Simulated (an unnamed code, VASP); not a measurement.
One calculation of SnO, two programs

```
Sn O
1.0
     3.10333    0.00000    0.00000
     0.00000    3.10333    0.00000
     0.00000    0.00000    3.10333
Sn O
1 1
Direct
  0.00000 0.00000 0.00000
  0.50000 0.50000 0.50000
```

Alike in both runs: functional PBE; dispersion D3(BJ); k mesh 10 × 10 × 10; occupations gaussian, width 0.02 eV; no spin polarisation.

The unnamed code relaxed the structure, and its values are those at the end. VASP's run is a single point on that final structure, the one shown.

```csv
,VASP,unnamed code
version,VASP 6.6.1,unnamed code
potentials or method,"VASP PAW PBE potentials, release 64 (Sn_d, O), cutoff 600 eV","scalar-relativistic, plane waves, PAW"
valence electrons in the cell,20,20
```

|  | VASP | unnamed code | unnamed code less VASP |
| --- | --- | --- | --- |
| gap on the k mesh at the Fermi level (eV) | none | none | - |
| pressure (GPa) | -0.1 | 0.0 | +0.11 |

A gap of «none» marks a metal or a gap that the smearing closes.

Time and hardware:

|  | unnamed code | VASP |
| --- | --- | --- |
| wall time | 7.6 s | not given |
| run on | 2 threads | 1 core |
| processor | AMD EPYC (Zen 3) | AMD EPYC 9R45 (Zen 5) |
| launch command | `dft run input.yaml --threads 2 --pin off --max-ram 5120MiB --backend cpu --events-out ev --progress --plain --runs-dir out` | `mpirun -np 1 vasp_std > vasp.out` |

Each run was timed once on a host shared with other jobs, which can slow it. The unnamed code's time covers its whole relaxation, of 4 steps. The unnamed code was a development build.
